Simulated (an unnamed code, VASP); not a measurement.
## LaTl3 in VASP and in the unnamed code

The input INCAR:

```
SYSTEM = LaTl3
ALGO     = Normal         ! electronic algorithm
EDIFF    = 1E-6           ! SCF threshold, eV
EDIFFG   = -0.005         ! ionic threshold
ENCUT    = 600            ! plane-wave cutoff, eV
GGA      = CA             ! functional
IBRION   = 2              ! ionic algorithm
ISIF     = 3              ! what is computed and relaxed
ISMEAR   = 0              ! smearing method
LASPH    = .TRUE.         ! aspherical terms in the spheres
LCHARG   = .FALSE.        ! write CHGCAR
LREAL    = .FALSE.        ! projectors in reciprocal space
LWAVE    = .FALSE.        ! write WAVECAR
NELM     = 100            ! most SCF steps
NSW      = 70             ! ionic steps
PREC     = Accurate       ! precision mode
SIGMA    = 0.1            ! smearing width, eV
```

The input KPOINTS:

```
k-points
0
G
  10 10 10
  0 0 0
```

File POSCAR:

```
LaTl3
1.0
    4.9017661918      0.0000000000      0.0000000000
    0.0000000000      4.9017661918      0.0000000000
    0.0000000000      0.0000000000      4.9017661918
La Tl
1 3
Direct
    0.0000000000      0.0000000000      0.0000000000
    0.0000000000      0.5000000000      0.5000000000
    0.5000000000      0.0000000000      0.5000000000
    0.5000000000      0.5000000000      0.0000000000
```

Input for the unnamed code:

```yaml
crystal:
  lattice:
    - [4.9017661918, 0.0, 0.0]
    - [0.0, 4.9017661918, 0.0]
    - [0.0, 0.0, 4.9017661918]
  atoms:
    - { symbol: La, position: [0.0, 0.0, 0.0] }
    - { symbol: Tl, position: [0.0, 0.5, 0.5] }
    - { symbol: Tl, position: [0.5, 0.0, 0.5] }
    - { symbol: Tl, position: [0.5, 0.5, 0.0] }
basis:
  ecutwfc: 420
kpoints:
  mp_grid: { grid: [10, 10, 10] }
hamiltonian:
  xc: lda
scf:
  occupations: { method: gaussian, width: 0.1 }
output:
  forces: true
  stress: true
  eigenvalues: true
relax:
  adjacent_minimum: "off"
  f_tol: 0.005
  max_steps: 50
  cell: { stress_tol: 0.05 }
```

Alike in both runs: task relaxation of cell and atoms; functional LDA; k mesh 10 × 10 × 10; occupations gaussian, width 0.1 eV; no spin polarisation.

```csv
,VASP,unnamed code
version,VASP 6.6.1,unnamed code
potentials or method,"VASP PAW LDA potentials, release 64 (La, Tl_d)","scalar-relativistic, plane waves, PAW"
plane-wave cutoff (eV),600,420
valence electrons in the cell,50,50
```

The unnamed code gave:

```
gap on the k mesh at the Fermi level, each at its own relaxed structure (eV)  : none
relaxed volume (Å³/atom)                                                      : 26.60
relaxed length of the cell vector where the two differ most in proportion (Å) : 4.738
```

Estimate VASP's values.

gap on the k mesh at the Fermi level, each at its own relaxed structure (eV): none; relaxed volume (Å³/atom): 26.64; relaxed length of the cell vector where the two differ most in proportion (Å): 4.741.

LDA's correlation is that of Perdew and Zunger in VASP and of Perdew and Wang (1992) in the unnamed code. A gap of «none» marks a metal or a gap that the smearing closes.

Spin-orbit coupling is off throughout.

How long it took:

- unnamed code: 58 s of wall time on 2 threads (processor not recorded), started by `dft run input.yaml --threads 2 --pin off --max-ram 5120MiB --backend cpu --events-out ev --progress --plain --runs-dir out`.

Each time is that of a single run on a shared host, so it is rough. The unnamed code's time covers its whole relaxation, of 5 steps. The unnamed code was a development build. These times show the scale of the cost.
